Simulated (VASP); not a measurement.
A run of VASP 6.6.1 is set up as follows.

Contents of INCAR:

```
SYSTEM = NbRu3
PREC = Accurate
ENCUT = 520
EDIFF = 1E-8
ISMEAR = -1
SIGMA = 0.05
LREAL = .FALSE.
LASPH = .TRUE.
NELM = 100
ALGO = Normal
ISIF = 2
LWAVE = .FALSE.
LCHARG = .FALSE.
LEFG = .TRUE.
NBANDS = 36
```

File KPOINTS:

```
Automatic mesh
0
G
  9 9 9
  0 0 0
```

Contents of POSCAR:

```
NbRu3
1.0
    3.9310584868      0.0000000000      0.0000000000
    0.0000000000      3.9310584868      0.0000000000
    0.0000000000      0.0000000000      3.9310584868
Nb Ru
1 3
Direct
    0.0000000000      0.0000000000      0.0000000000
    0.0000000000      0.5000000000      0.5000000000
    0.5000000000      0.0000000000      0.5000000000
    0.5000000000      0.5000000000      0.0000000000
```

Potentials or basis: VASP PAW LDA potentials, release 64 (Nb_sv, Ru_pv).

Launch:

```console
$ cat potpaw_LDA.64/Nb_sv/POTCAR potpaw_LDA.64/Ru_pv/POTCAR > POTCAR
$ mpirun -np 1 vasp_std > vasp.out
```

(1) Estimate the pressure.

(2) Predict the band gap on the k mesh.

Answers

(1) -20.2 GPa.

(2) zero (an odd number of electrons rules out a gap without spin polarisation).

Caveat: the cell stands under tension; without QUAD_EFG the Cq values of the log hold for a quadrupole moment of 1 mb, not for the nuclei.

Run time: the VASP run behind this (4 atoms in its input) took 80 s of wall time on one MPI rank of Intel Xeon 8481C. The host was shared, so the time is rough.
